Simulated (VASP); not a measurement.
Runs of VASP 6.6.1 on Pr2F. The structure is that of space group P6/mmm (No. 191), or close to it. The cells are those of the table. The cell was generated, and may not be a known phase.

```csv
task,cell,k mesh,gap on the mesh (eV),pressure (GPa)
relaxation of cell and atoms,"relaxed from a = 4.857, b = 4.857, c = 3.389 Å, angles 90.0, 90.0, 120.0°, 3 atoms",6 × 6 × 6,none,0.0
single point,"a = 5.150, b = 5.150, c = 3.401 Å, angles 90.0, 90.0, 120.0°, 3 atoms",12 × 12 × 14,none,-0.2
single point,"a = 5.203, b = 5.203, c = 3.379 Å, angles 90.0, 90.0, 120.0°, 3 atoms",6 × 6 × 6,none,(a)
single point,"a = 4.857, b = 4.857, c = 3.389 Å, angles 90.0, 90.0, 120.0°, 3 atoms",6 × 6 × 6,none,6.4
```

Alike in all rows: level PBE; potentials or basis VASP PAW PBE potentials, release 64 (Pr_3, F), 4f in core; no spin polarisation; cutoff (eV) 600; smearing gaussian 0.1 eV.

Task: Fill in the values left out.

Result: (a) -0.1.

Caveats: spin-orbit coupling is left out, which moves the levels of the heavy elements; the 4f electrons are frozen in the core, so they carry no moment and show no levels; the run has no spin polarisation; the stress differs along the axes, from 1 to 9 GPa (at least some runs).

A k mesh can miss the band edges, and the runs leave out spin-orbit coupling on Pr.

A gap of «none» marks levels without a gap at the run's occupations.

Wall-clock times with 3 atoms in the input: PBE single point (3 runs), 23 s to 2.3 min each; PBE cell relaxation, 1.7 min. They ran on one MPI rank of AMD EPYC 9R45 (Zen 5). Launch command: `mpirun -np 1 vasp_std > vasp.out`. This isn't a like-for-like benchmark. The hosts were shared, so the times are rough.
